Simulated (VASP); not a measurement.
# Ir2Ru3 (P6_3/mmc) in VASP: single point with PBE

Aim: the single point of Ir2Ru3 with PBE.

Program: VASP 6.6.1. These are calculated values, not measurements. Logs are shortened: lines on timing, memory, paths and dates and some standing lists are left out, and cuts for length are marked.

## 1. The cell of the first run

It takes space group P6_3/mmc (No. 194, hexagonal). The conventional cell has a = 2.736 Å, b = 2.736 Å, c = 21.692 Å, α = 90.00°, β = 90.00°, γ = 120.00°. Within 3.5 Å of Ru (site symmetry 3m) lie 9 Ru at 2.62 to 2.74 Å and 3 Ir at 2.71 Å. Within 3.5 Å of Ru (site symmetry -6m2) lie 6 Ir at 2.69 Å and 6 Ru at 2.74 Å. Ir (site symmetry 3m) has 6 Ru at 2.69 to 2.71 Å and 6 Ir at 2.74 Å within 3.5 Å.

## 2. Single point, PBE

The input, INCAR:

```
PREC = Accurate
ENCUT = 500
EDIFF = 1E-6
ISMEAR = 0
SIGMA = 0.1
LREAL = False
LASPH = True
NELM = 300
ALGO = All
ISIF = 2
LWAVE = False
LCHARG = False
GGA = PE
NBANDS = 71
GGA_COMPAT = False
ISEARCH = 1
KPAR = 4
```

The input, KPOINTS:

```
regular mesh
0
Gamma
  18 18 2
```

The input, POSCAR:

```
Ir2Ru3
1.0
    2.7355783283      0.0000000000      0.0000000000
   -1.3677891641      2.3690803263      0.0000000000
    0.0000000000      0.0000000000     21.6918342904
Ru Ir
6 4
Direct
    0.3333333333      0.6666666667      0.9517075133
    0.3333333333      0.6666666667      0.5482924867
    0.3333333333      0.6666666667      0.7500000000
    0.6666666667      0.3333333333      0.0482924867
    0.6666666667      0.3333333333      0.2500000000
    0.6666666667      0.3333333333      0.4517075133
    0.3333333333      0.6666666667      0.1495712269
    0.3333333333      0.6666666667      0.3504287731
    0.6666666667      0.3333333333      0.6495712269
    0.6666666667      0.3333333333      0.8504287731
```

Potentials or basis: VASP PAW PBE potentials, release 64 (Ru_pv, Ir).

Started as:

```bash
$ cat potpaw_PBE.64/Ru_pv/POTCAR potpaw_PBE.64/Ir/POTCAR > POTCAR
$ mpirun -np 4 vasp_std > vasp.out
```

OUTCAR:

```text
PREC = Accurate
   ENCUT = 500
   EDIFF = 1E-6
   ISMEAR = 0
   LREAL = False
   LASPH = True
   NELM = 300
   ISIF = 2
   GGA = PE

 ion  position               nearest neighbor table
   1  0.333  0.667  0.952-   4 2.62   4 2.62   4 2.62  10 2.71  10 2.71  10 2.71
   2  0.333  0.667  0.548-   6 2.62   6 2.62   6 2.62   9 2.71   9 2.71   9 2.71
   3  0.333  0.667  0.750-   9 2.69  10 2.69   9 2.69  10 2.69   9 2.69  10 2.69
   4  0.667  0.333  0.048-   1 2.62   1 2.62   1 2.62   7 2.71   7 2.71   7 2.71
   5  0.667  0.333  0.250-   7 2.69   8 2.69   7 2.69   8 2.69   7 2.69   8 2.69
   6  0.667  0.333  0.452-   2 2.62   2 2.62   2 2.62   8 2.71   8 2.71   8 2.71
   7  0.333  0.667  0.150-   5 2.69   5 2.69   5 2.69   4 2.71   4 2.71   4 2.71
   8  0.333  0.667  0.350-   5 2.69   5 2.69   5 2.69   6 2.71   6 2.71   6 2.71
   9  0.667  0.333  0.650-   3 2.69   3 2.69   3 2.69   2 2.71   2 2.71   2 2.71
  10  0.667  0.333  0.850-   3 2.69   3 2.69   3 2.69   1 2.71   1 2.71   1 2.71

  LATTYP: Found a hexagonal cell.
 ALAT       =     2.7355783283
 C/A-ratio  =     7.9295241032

  Lattice vectors:

 A1 = (   2.7355783283,   0.0000000000,   0.0000000000)
 A2 = (  -1.3677891641,   2.3690803263,   0.0000000000)
 A3 = (   0.0000000000,   0.0000000000,  21.6918342904)

Analysis of symmetry for initial positions (statically):
=====================================================================
 Subroutine PRICEL returns:
 Original cell was already a primitive cell.

 Routine SETGRP: Setting up the symmetry group for a
 hexagonal supercell.

 Subroutine GETGRP returns: Found 24 space group operations
 (whereof 12 operations were pure point group operations)
 out of a pool of 24 trial point group operations.

The static configuration has the point symmetry D_3d.
 The point group associated with its full space group is D_6h.

Analysis of symmetry for dynamics (positions and initial velocities):
=====================================================================
 Subroutine PRICEL returns:
 Original cell was already a primitive cell.

 Routine SETGRP: Setting up the symmetry group for a
 hexagonal supercell.

 Subroutine GETGRP returns: Found 24 space group operations
 (whereof 12 operations were pure point group operations)
 out of a pool of 24 trial point group operations.

The dynamic configuration has the point symmetry D_3d.
 The point group associated with its full space group is D_6h.

 Subroutine INISYM returns: Found 24 space group operations
 (whereof 12 operations are pure point group operations),
 and found     1 'primitive' translations

----------------------------------------------------------------------------------------

                                     Primitive cell

  volume of cell :     140.5805

  direct lattice vectors                    reciprocal lattice vectors
     2.735578328  0.000000000  0.000000000     0.365553415  0.211052363  0.000000000
    -1.367789164  2.369080326  0.000000000     0.000000000  0.422104725  0.000000000
     0.000000000  0.000000000 21.691834290     0.000000000  0.000000000  0.046100297

  length of vectors
     2.735578328  2.735578328 21.691834290     0.422104725  0.422104725  0.046100297

  position of ions in fractional coordinates (direct lattice)
     0.333333333  0.666666667  0.951707513
     0.333333333  0.666666667  0.548292487
     0.333333333  0.666666667  0.750000000
     0.666666667  0.333333333  0.048292487
     0.666666667  0.333333333  0.250000000
     0.666666667  0.333333333  0.451707513
     0.333333333  0.666666667  0.149571227
     0.333333333  0.666666667  0.350428773
     0.666666667  0.333333333  0.649571227
     0.666666667  0.333333333  0.850428773

  ion indices of the primitive-cell ions
   primitive index   ion index
                 1           1
                 2           2
                 3           3
                 4           4
                 5           5
                 6           6
                 7           7
                 8           8
                 9           9
                10          10

----------------------------------------------------------------------------------------

 KPOINTS: regular mesh

Automatic generation of k-mesh.
 Grid dimensions read from file:
 generate k-points for:   18   18    2

 Generating k-lattice:

  Cartesian coordinates                     Fractional coordinates (reciprocal lattice)
     0.020308523  0.011725131  0.000000000     0.055555556 -0.000000000  0.000000000
     0.000000000  0.023450263  0.000000000     0.000000000  0.055555556  0.000000000
     0.000000000  0.000000000  0.023050148     0.000000000  0.000000000  0.500000000

  Length of vectors
     0.023450263  0.023450263  0.023050148

  Shift w.r.t. Gamma in fractional coordinates (k-lattice)
     0.000000000  0.000000000  0.000000000

 Subroutine IBZKPT returns following result:
 ===========================================

 Found     74 irreducible k-points:

 Following reciprocal coordinates:
            Coordinates               Weight
  0.000000  0.000000  0.000000      1.000000
  0.055556 -0.000000  0.000000      6.000000
  0.111111 -0.000000  0.000000      6.000000
  0.166667 -0.000000  0.000000      6.000000
  0.222222 -0.000000  0.000000      6.000000
  0.277778 -0.000000  0.000000      6.000000
[... 16 lines left out ...]
  0.333333  0.111111  0.000000     12.000000
  0.388889  0.111111  0.000000     12.000000
 [... further k-points ...]
   k-points           NKPTS =     74   k-points in BZ     NKDIM =     74   number of bands    NBANDS=     71
   number of dos      NEDOS =    301   number of ions     NIONS =     10
   total plane-waves  NPLWV =  64000
   dimension x,y,z NGX =    20 NGY =   20 NGZ =  160
   dimension x,y,z NGXF=    40 NGYF=   40 NGZF=  320
   ions per type =               6   4
   NGX,Y,Z   is equivalent  to a cutoff of  12.15, 12.15, 12.26 a.u.
   NGXF,Y,Z  is equivalent  to a cutoff of  24.31, 24.31, 24.52 a.u.
 SYSTEM =  unknown system
   PREC   = accura    normal or accurate (medium, high low for compatibility)
   ISTART =      0    job   : 0-new  1-cont  2-samecut
   ICHARG =      2    charge: 1-file 2-atom 10-const
   ISPIN  =      1    spin polarized calculation?
   LNONCOLLINEAR =      F non collinear calculations
   LSORBIT =      F    spin-orbit coupling
   LASPH  =      T    aspherical Exc in radial PAW
   ENCUT  =  500.0 eV  36.75 Ry    6.06 a.u.   4.99  4.99 39.55*2*pi/ulx,y,z
   NELM   =    300;   NELMIN=  2; NELMDL= -5     # of ELM steps
   EDIFF  = 0.1E-05   stopping-criterion for ELM
   LREAL  =      F    real-space projection
   EDIFFG = 0.1E-04   stopping-criterion for IOM
   NSW    =      0    number of steps for IOM
   IBRION =     -1    ionic relax: 0-MD 1-quasi-New 2-CG
   NFREE  =      0    steps in history (QN), initial steepest desc. (CG)
   ISIF   =      2    stress and relaxation
   ISYM   =      2    0-nonsym 1-usesym 2-fastsym
   POTIM  = 0.5000    time-step for ionic-motion
   TEBEG  =    0.0;   TEEND  =   0.0 temperature during run
   PSTRESS=    0.0 pullay stress
   NELECT =     120.0000    total number of electrons
   NUPDOWN=      -1.0000    fix difference up-down
   EMIN   =  10.00;   EMAX   =-10.00  energy-range for DOS
   EFERMI =   0.00;   METHOD = LEGACY
   ISMEAR =     0;   SIGMA  =   0.10  broadening in eV -4-tet -1-fermi 0-gaus
   EFERMI_NEDOS =   21; number of points for ismear=-14 and -15
   IALGO  =     58    algorithm
   IMIX   =      4    mixing-type and parameters
     AMIX     =   0.40;   BMIX     =  1.00
     AMIX_MAG =   1.60;   BMIX_MAG =  1.00
  volume/ion in A,a.u.               =      14.06        94.87
  Fermi-wavevector in a.u.,A,eV,Ry     =   1.552960  2.934668 32.812949  2.411684
  Thomas-Fermi vector in A             =   2.657260
   LORBIT       =      0    0 simple, 1 ext, 2 COOP (PROOUT), +10 PAW based schemes
   GGA     = PE    functional components
   LHFCALC =     F    Hartree Fock is set to
   AEXX    =    0.0000 exact exchange contribution
   IVDW    =     0    specifies the selected vdW correction
   LEPSILON=     F    determine dielectric tensor
   LRPA    =     F    only Hartree local field effects (RPA)
 non-spin polarized calculation
 Gauss-broadening in eV      SIGMA  =   0.10
  energy-cutoff  :      500.00
  volume of cell :      140.58
 maximum number of plane-waves:      3621
 NGX is ok and might be reduce to    20

 number of electron     120.0000002 magnetization

 Free energy of the ion-electron system (eV)
  ---------------------------------------------------
  ext. energy  EPLUGINS =         0.00000000
  ---------------------------------------------------
  free energy    TOTEN  =       -91.18239748 eV

  energy without entropy =      -91.13325301  energy(sigma->0) =      -91.15782525

 E-fermi :  11.6350     XC(G=0): -13.9555

 val. band max:       11.6338133636   @ k =   0.1667  -0.0000   0.5000
 cond. band min:      11.6372390766   @ k =   0.3333   0.1111   0.5000
 fundamental gap:      0.0034257130
 Fermi energy:        11.6349716298

 k-point     1 :       0.0000    0.0000    0.0000
  band No.  band energies     occupation
      1     -31.9197      2.00000
      2     -31.9195      2.00000
      3     -31.6420      2.00000
      4     -31.6417      2.00000
      5     -31.3126      2.00000
      6     -31.3124      2.00000
[... 63 lines left out ...]
     70      12.1253      0.00000
     71      12.1364      0.00000

 k-point     2 :       0.0556   -0.0000    0.0000
  band No.  band energies     occupation
      1     -31.9141      2.00000
      2     -31.9140      2.00000
      3     -31.6391      2.00000
      4     -31.6389      2.00000
      5     -31.3252      2.00000
      6     -31.3251      2.00000
[... 63 lines left out ...]
     70      12.0827      0.00000
     71      12.2206      0.00000

 k-point     3 :       0.1111   -0.0000    0.0000
  band No.  band energies     occupation
      1     -31.8983      2.00000
      2     -31.8982      2.00000
      3     -31.6309      2.00000
      4     -31.6307      2.00000
      5     -31.3689      2.00000
      6     -31.3688      2.00000
[... 1543 lines left out ...]
     70      13.6548      0.00000
     71      13.8606      0.00000

 k-point    24 :       0.3889    0.1111    0.0000
  band No.  band energies     occupation
      1     -31.8960      2.00000
      2     -31.8960      2.00000
      3     -31.8520      2.00000
      4     -31.8520      2.00000
      5     -31.8008      2.00000
      6     -31.8008      2.00000
[... 63 lines left out ...]
     70      14.4652      0.00000
     71      14.6823      0.00000

 [... further k-points ...]
[... 5 lines left out ...]
  --------------------------------------------------------------------------------------
  -------------------------------------------------------------------------------------
  Total        0.1270314      0.1270314      0.1155706      0.0000000     -0.0000000      0.0000000
  in kB        1.4477597      1.4477597      1.3171427      0.0000000     -0.0000000      0.0000000
  external PRESSURE =       1.4042207 kB  Pullay stress =       0.0000000 kB

 VOLUME and BASIS-vectors are now :
 -----------------------------------------------------------------------------
  energy-cutoff  :      500.00
  volume of cell :      140.58
      direct lattice vectors                 reciprocal lattice vectors
     2.735578328  0.000000000  0.000000000     0.365553415  0.211052363  0.000000000
    -1.367789164  2.369080326  0.000000000     0.000000000  0.422104725  0.000000000
     0.000000000  0.000000000 21.691834290     0.000000000  0.000000000  0.046100297

 POSITION                                       TOTAL-FORCE (eV/Angst)
 -----------------------------------------------------------------------------------
     -0.00000      1.57939     20.64428        -0.000000     -0.000000      0.017013
     -0.00000      1.57939     11.89347         0.000000      0.000000     -0.017013
     -0.00000      1.57939     16.26888         0.000000      0.000000     -0.000000
      1.36779      0.78969      1.04755        -0.000000      0.000000     -0.017013
      1.36779      0.78969      5.42296        -0.000000      0.000000     -0.000000
      1.36779      0.78969      9.79836        -0.000000     -0.000000      0.017013
     -0.00000      1.57939      3.24447        -0.000000     -0.000000     -0.001355
     -0.00000      1.57939      7.60144        -0.000000     -0.000000      0.001355
      1.36779      0.78969     14.09039         0.000000     -0.000000     -0.001355
      1.36779      0.78969     18.44736         0.000000      0.000000      0.001355
 -----------------------------------------------------------------------------------
    total drift:                                0.000000     -0.000000      0.000000

  FREE ENERGIE OF THE ION-ELECTRON SYSTEM (eV)
  ---------------------------------------------------
  free  energy   TOTEN  =       -91.1823974817 eV

  energy  without entropy=      -91.1332534363  energy(sigma->0) =      -91.15782546
```

Run time: 8.2 min. Hardware: 4 MPI ranks of Intel Xeon 6975P-C (Granite Rapids), shared host; peak memory 1.2 GiB.

Results:

* Free energy: -91.1824 eV
* Pressure: 0.1 GPa
* Largest force: 0.017 eV/Å
* Band gap on the k mesh: zero (bands 60 and 61 overlap by 2.52 eV)

Forces in eV/Å, atoms in the order of the input:
```
Ru   0.000  0.000  0.017
Ru   0.000  0.000 -0.017
Ru   0.000  0.000  0.000
Ru   0.000  0.000 -0.017
Ru   0.000  0.000  0.000
Ru   0.000  0.000  0.017
Ir   0.000  0.000 -0.001
Ir   0.000  0.000  0.001
Ir   0.000  0.000 -0.001
Ir   0.000  0.000  0.001
```

Levels at points of the mesh, in eV from the Fermi level:
```
           k point  band 56  band 57  band 58  band 59  band 60  band 61
(0.00, 0.00, 0.00)    -1.91    -1.91    -1.40    -1.40    -1.29    -1.29
(0.50, 0.00, 0.00)     0.69     0.88     1.00     1.02     1.02     1.08
(0.00, 0.00, 0.50)    -1.92    -1.74    -1.74    -1.74    -1.74    -0.87
(0.50, 0.00, 0.50)     0.64     0.86     0.86     1.00     1.00     1.27
```

Caveat: spin-orbit coupling is left out, which moves the levels of the heavy elements.
